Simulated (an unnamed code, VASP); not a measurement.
**One calculation of PbF2, two programs**

```
CELL_PARAMETERS angstrom
-0.01500 3.00036 3.00036
2.98536 0.00000 2.98536
3.00036 3.00036 -0.01500
ATOMIC_POSITIONS crystal
Pb 0.00000 0.00000 0.00000
F 0.25000 0.25000 0.25000
F 0.75000 0.75000 0.75000
```

Change from the starting cell: strain e5 = -0.01, atoms carried along.

Alike in both runs: task single point; functional PBE; k mesh 10 × 10 × 10; occupations gaussian, width 0.05 eV; no spin polarisation.

```csv
,VASP,unnamed code
version,VASP 6.6.1,unnamed code
potentials or method,"VASP PAW PBE potentials, release 64 (Pb_d, F)","scalar-relativistic, plane waves, PAW"
plane-wave cutoff (eV),520,420
valence electrons in the cell,28,28
```

```tsv
	VASP	unnamed code	unnamed code less VASP
gap on the k mesh at the Fermi level (eV)	4.42	4.42	+0.006
least direct gap on the mesh (eV)	4.56	4.56	+0.003
pressure (GPa)	-0.2	0.0	+0.21
traceless stress, the component that is largest in VASP (GPa)	0.27	0.27	-0.005
rms of the force components (eV/Å)	0.010	0.010	-0.0002
```

Atom by atom the forces differ by 0.000 eV/Å (rms over components). With one functional, cell and mesh, what is left measures potentials, basis and numerics.

Neither program's run includes spin-orbit coupling.

How long it took:

|  | VASP | unnamed code |
| --- | --- | --- |
| wall time | not given | 4.1 s |
| run on | 1 core | 2 threads |
| processor | AMD EPYC 7R13 (Zen 3) | Arm Neoverse V1 |
| launch command | `mpirun -np 1 vasp_std > vasp.out` | `dft run input.yaml --threads 2 --pin off --max-ram 2662MiB --backend cpu --events-out ev --progress --plain --runs-dir out` |

Each time is that of a single run on a shared host, so it is rough. A time includes anything else that the run computed. The unnamed code was a development build. These times show the scale of the cost.
